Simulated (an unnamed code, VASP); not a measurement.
**Bi2Se3 in VASP and in the unnamed code**

```xyz
5
Lattice="2.1544 1.2438 9.5453 -2.1544 1.2438 9.5453 0.0000 -2.4876 9.5453" Properties=species:S:1:pos:R:3 pbc="T T T"
Bi    0.0000    0.0000   11.4773
Bi    0.0000    0.0000   17.1587
Se    0.0000    0.0000    0.0000
Se    0.0000    0.0000    6.0622
Se    0.0000    0.0000   22.5738
```

Change from the starting cell: strain +0.040 along x and y, +0.000 along z, atoms carried along.

Alike in both runs: task single point; functional PBEsol; k mesh 12 × 12 × 12; occupations gaussian, width 0.03 eV; no spin polarisation.

|  | VASP | unnamed code |
| --- | --- | --- |
| version | VASP 6.6.1 | unnamed code |
| potentials or method | VASP PAW PBE potentials, release 64 (Bi_d, Se) | scalar-relativistic, plane waves, PAW |
| plane-wave cutoff (eV) | 520 | 420 |
| valence electrons in the cell | 48 | 78 |

```csv
,VASP,unnamed code,unnamed code less VASP
gap on the k mesh at the Fermi level (eV),0.07,0.08,+0.003
least direct gap on the mesh (eV),0.07,0.08,+0.003
pressure (GPa),-4.4,-4.5,-0.02
"traceless stress, the component that is largest in VASP (GPa)",1.09,1.09,+0.001
rms of the force components (eV/Å),0.141,0.146,+0.0049
```

VASP's potentials were made for PBE, not for PBEsol. Atom by atom the forces differ by 0.005 eV/Å (rms over components). The functional is the same, so the differences come from potentials, cutoffs and numerics. VASP's potentials hold 48 valence electrons a cell and the unnamed code's 78, so a difference there can come from the potentials and not from the codes.

Spin-orbit coupling is off throughout.

Time and hardware:

|  | VASP | unnamed code |
| --- | --- | --- |
| wall time | not given | 23 s |
| run on | 1 core | 1 thread |
| processor | virtual AMD Turin | AMD EPYC 9R45 (Zen 5) |
| launch command | `mpirun -np 1 vasp_std > vasp.out` | `dft run input.yaml --threads 1 --pin off --max-ram 2560MiB --backend cpu --events-out ev --progress --plain --runs-dir out` |

Each run was timed once on a shared host, so it is rough. A run may also have computed things that aren't shown. The unnamed code was a development build.
